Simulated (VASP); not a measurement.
Crystal: Bi.

```xyz
1
Lattice="-1.9814 1.9814 1.9814 1.9814 -1.9814 1.9814 1.9814 1.9814 -1.9814" Properties=species:S:1:pos:R:3 pbc="T T T"
Bi    0.0000    0.0000    0.0000
```

This isn't the form of Bi at room conditions, which is rhombohedral.

```yaml
Program: VASP 6.6.1
Task: relaxation of cell and atoms
Functional: LDA
Potentials_or_basis: VASP PAW LDA potentials, release 64 (Bi_d)
Cutoff: 500 eV
k_mesh: 12 × 12 × 12
Occupations: fermi-dirac, width 0.1 eV
Spin: no spin polarisation
```

At the start: pressure -3.4 GPa; volume 31.12 Å³/atom.

How do energy, volume and symmetry change on relaxing?

Over 20 steps the energy falls by 21.4 meV/atom and the volume is 29.24 Å³/atom (-6.0 %); space group Im-3m (No. 229, to 0.1 Å) before and after.

The path:
```tsv
step	energy change (eV)	largest force (eV/Å)	pressure (GPa)	volume (Å³)
1	0.0000	0.0000	-3.44	31.12
2	-0.0135	0.0000	2.55	28.21
3	-0.0214	0.0000	0.02	29.25
4	-0.0214	0.0000	-0.10	29.28
5	-0.0214	0.0000	-0.09	29.28
6	-0.0214	0.0000	-0.09	29.28
7	-0.0214	0.0000	-0.07	29.28
8	-0.0214	0.0000	-0.07	29.27
9	-0.0214	0.0000	-0.07	29.27
10	-0.0214	0.0000	-0.07	29.27
11	-0.0214	0.0000	-0.07	29.27
12	-0.0214	0.0000	-0.07	29.27
13	-0.0214	0.0000	-0.06	29.26
14	-0.0214	0.0000	-0.05	29.24
15	-0.0214	0.0000	0.09	29.21
16	-0.0214	0.0000	0.02	29.23
17	-0.0214	0.0000	0.03	29.23
18	-0.0214	0.0000	0.02	29.24
19	-0.0214	0.0000	0.01	29.24
20	-0.0214	0.0000	0.01	29.24
```

Final structure:
```
Bi
1.0
    -1.94075    1.94075    1.94075
     1.94075   -1.94075    1.94075
     1.94075    1.94075   -1.94075
Bi
1
Cartesian
  0.0000 0.0000 0.0000
```

Run time: the LDA cell relaxation behind this took 2.7 min on one MPI rank of Intel Xeon (Emerald Rapids). The command was `mpirun -np 1 vasp_std > vasp.out`. The host was shared with other jobs, which can slow a run.
